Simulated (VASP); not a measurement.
Input of a VASP 6.6.1 run:

INCAR

```
SYSTEM = Zn2Cu
ALGO = Normal
EDIFF = 1E-6
ENCUT = 520
GGA = PE
ISIF = 2
ISMEAR = 0
LASPH = .True.
LCHARG = .False.
LREAL = .False.
LWAVE = .False.
NBANDS = 24
NELM = 100
PREC = Accurate
SIGMA = 0.1
```

The input KPOINTS:

```
k-points
0
Gamma
  8 8 8
  0 0 0
```

POSCAR

```
Zn2Cu
1.0
   -1.5904191411      1.5904191411      3.9014969555
    1.5904191411     -1.5904191411      3.9014969555
    1.5904191411      1.5904191411     -3.9014969555
Zn Cu
2 1
Direct
    0.6650000000      0.6650000000      0.0000000000
    0.3350000000      0.3350000000      0.0000000000
    0.0000000000      0.0000000000      0.0000000000
```

Potentials or basis: VASP PAW PBE potentials, release 64 (Zn, Cu).

The run is started by

```console
$ cat potpaw_PBE.64/Zn/POTCAR potpaw_PBE.64/Cu/POTCAR > POTCAR
$ mpirun -np 1 vasp_std > vasp.out
```

Question: Predict the largest force.

Answer: 0.132 eV/Å.

Question: What does it give for the pressure?

Answer: 5.5 GPa.

Forces in eV/Å, atoms in the order of the input:
```
Zn   0.000  0.000 -0.132
Zn   0.000  0.000  0.132
Cu   0.000  0.000  0.000
```

Timing: the PBE single point behind this (3 atoms in its input) took 46 s of wall time on one MPI rank of Intel Xeon Platinum 8559C (Emerald Rapids). The host was shared, so the time is rough.
